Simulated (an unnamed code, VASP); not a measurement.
# One calculation of LuHg, two programs

The input INCAR:

```
SYSTEM = LuHg
  ALGO = Normal
  EDIFF = 1E-6
  ENCUT = 600
  GGA = PS
  GGA_COMPAT = .FALSE.
  ISIF = 2
  ISMEAR = 0
  LASPH = .TRUE.
  LCHARG = .FALSE.
  LREAL = .FALSE.
  LWAVE = .FALSE.
  NBANDS = 26
  NELM = 120
  PREC = Accurate
  SIGMA = 0.05
```

The input KPOINTS:

```
k-points
0
G
  10 10 10
  0 0 0
```

The input POSCAR:

```
LuHg
1.0
    3.6109949986      0.0000000000      0.0000000000
    0.0000000000      3.6109949986      0.0000000000
    0.0000000000      0.0000000000      3.6109949986
Lu Hg
1 1
Direct
    0.0000000000      0.0000000000      0.0000000000
    0.5000000000      0.5000000000      0.5000000000
```

Input for the unnamed code:

```yaml
crystal:
  lattice:
    - [3.6109949986, 0.0, 0.0]
    - [0.0, 3.6109949986, 0.0]
    - [0.0, 0.0, 3.6109949986]
  atoms:
    - { symbol: Lu, position: [0.0, 0.0, 0.0] }
    - { symbol: Hg, position: [0.5, 0.5, 0.5] }
basis:
  ecutwfc: 420
  ecutrho_ratio: 4
kpoints:
  mp_grid: { grid: [10, 10, 10] }
hamiltonian:
  xc: pbesol
scf:
  occupations: { method: gaussian, width: 0.05 }
output:
  forces: true
  stress: true
  eigenvalues: true
```

Alike in both runs: task single point; functional PBEsol; k mesh 10 × 10 × 10; occupations gaussian, width 0.05 eV; no spin polarisation.

```csv
,VASP,unnamed code
version,VASP 6.6.1,unnamed code
potentials or method,"VASP PAW PBE potentials, release 64 (Lu, Hg)","scalar-relativistic, plane waves, PAW"
plane-wave cutoff (eV),600,420
valence electrons in the cell,37,45
```

The unnamed code gave:

- gap on the k mesh at the Fermi level (eV): none
- pressure (GPa): -1.3

**Question.** Estimate VASP's values.

**Answer.** gap on the k mesh at the Fermi level (eV): none; pressure (GPa): -1.0.

VASP's potentials were made for PBE, not for PBEsol. A gap of «none» marks a metal or a gap that the smearing closes. With one functional, cell and mesh, what is left measures potentials, basis and numerics. VASP's potentials hold 37 valence electrons a cell and the unnamed code's 45, so a difference there can come from the potentials and not from the codes.

Neither program's run includes spin-orbit coupling.

How long it took:

|  | unnamed code | VASP |
| --- | --- | --- |
| wall time | 1.4 s | not given |
| run on | 4 threads | 1 core |
| processor | Arm Neoverse V2 | Intel Xeon Platinum 8259CL (Skylake/Cascade Lake) |
| launch command | `dft run input.yaml --threads 4 --pin off --max-ram 8192MiB --backend cpu --events-out ev --progress --plain --runs-dir out` | `mpirun -np 1 vasp_std > vasp.out` |

Each run was timed once on a shared host, so it is rough. A run may also have computed things that aren't shown. The unnamed code was a development build.
